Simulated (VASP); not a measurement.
Input of a VASP 6.6.1 run:

Contents of INCAR:

```
SYSTEM = AlCo
PREC = Accurate
ENCUT = 600
EDIFF = 1E-7
ISMEAR = -1
SIGMA = 0.08
LREAL = .False.
LASPH = .True.
NELM = 60
ALGO = Normal
ISIF = 3
LWAVE = .False.
LCHARG = .False.
GGA = PE
IBRION = 2
NSW = 60
EDIFFG = -0.005
```

File KPOINTS:

```
Automatic mesh
0
Gamma
  14 14 14
  0 0 0
```

File POSCAR:

```
AlCo
1.0
    0.0000000000      2.4137972614      2.4137972614
    2.4137972614      0.0000000000      2.4137972614
    2.4137972614      2.4137972614      0.0000000000
Co Al
1 1
Direct
    0.0000000000      0.0000000000      0.0000000000
    0.5000000000      0.5000000000      0.5000000000
```

Potentials or basis: VASP PAW PBE potentials, release 64 (Co, Al).

Launch:

```sh
$ cat potpaw_PBE.64/Co/POTCAR potpaw_PBE.64/Al/POTCAR > POTCAR
$ mpirun -np 1 vasp_std > vasp.out
```

(1) Predict the relaxed volume.

(2) What does it give for the relaxed cell?

(3) Estimate the space group after relaxing (to 0.1 Å).

Answers

(1) 13.73 Å³/atom.

(2) a = 3.387 Å, b = 3.387 Å, c = 3.387 Å, α = 60.00°, β = 60.00°, γ = 60.00°.

(3) Fm-3m (No. 225).

Caveat: the run has no spin polarisation.

The PBE cell relaxation behind this (2 atoms in its input) needed 48 s of wall time on one MPI rank of Intel Xeon 6975P-C (Granite Rapids). The host was shared with other jobs, which can slow a run.
